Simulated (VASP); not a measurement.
A run of VASP 6.6.1 is set up as follows.

The input INCAR:

```
SYSTEM = Na2TlGaF6
PREC = Accurate ; ENCUT = 1350
EDIFF = 1E-6 ; ISMEAR = 0
SIGMA = 0.02 ; LREAL = .False.
LASPH = .True. ; NELM = 120
ALGO = Normal ; ISIF = 2
LWAVE = .False. ; LCHARG = .False.
GGA = PS ; NBANDS = 54
GGA_COMPAT = .False.
```

The input KPOINTS:

```
regular mesh
0
Gamma
  6 6 6
  0 0 0
```

POSCAR

```
Na2TlGaF6
1.0
    0.0000000000      4.4281556653      4.4281556653
    4.4281556653      0.0000000000      4.4281556653
    4.4281556653      4.4281556653      0.0000000000
Na Tl Ga F
2 1 1 6
Direct
    0.7500000000      0.7500000000      0.7500000000
    0.2500000000      0.2500000000      0.2500000000
    0.5000000000      0.5000000000      0.5000000000
    0.0000000000      0.0000000000      0.0000000000
    0.7859162153      0.2140837847      0.2140837847
    0.2140837847      0.2140837847      0.7859162153
    0.2140837847      0.7859162153      0.7859162153
    0.2140837847      0.7859162153      0.2140837847
    0.7859162153      0.2140837847      0.7859162153
    0.7859162153      0.7859162153      0.2140837847
```

Potentials or basis: VASP PAW PBE potentials, release 64 (Na_sv, Tl_d, Ga_d, F_h).

The run is started by

```sh
$ cat potpaw_PBE.64/Na_sv/POTCAR potpaw_PBE.64/Tl_d/POTCAR potpaw_PBE.64/Ga_d/POTCAR potpaw_PBE.64/F_h/POTCAR > POTCAR
$ mpirun -np 1 vasp_std > vasp.out
```

Q: Predict the pressure.

A: -0.1 GPa.

Q: Predict the largest force.

A: 0.055 eV/Å.

Q: What does it give for the band gap on the k mesh?

A: 3.40 eV (least direct gap 3.89 eV).

Forces on the atoms (eV/Å):
```
Na   0.000  0.000  0.000
Na   0.000  0.000  0.000
Tl   0.000  0.000  0.000
Ga   0.000  0.000  0.000
F    0.055  0.000  0.000
F    0.000  0.000  0.055
F   -0.055  0.000  0.000
F    0.000  0.055  0.000
F    0.000 -0.055  0.000
F    0.000  0.000 -0.055
```

Caveat: the PAW data sets were made with another functional, which shifts forces and pressure a little; spin-orbit coupling is left out, which moves the levels of the heavy elements. A k mesh can miss the band edges.

The PBEsol single point behind this (10 atoms in its input) took 23 min on one MPI rank of Intel Xeon Platinum 8259CL (Skylake/Cascade Lake). The host was shared, so the time is rough.
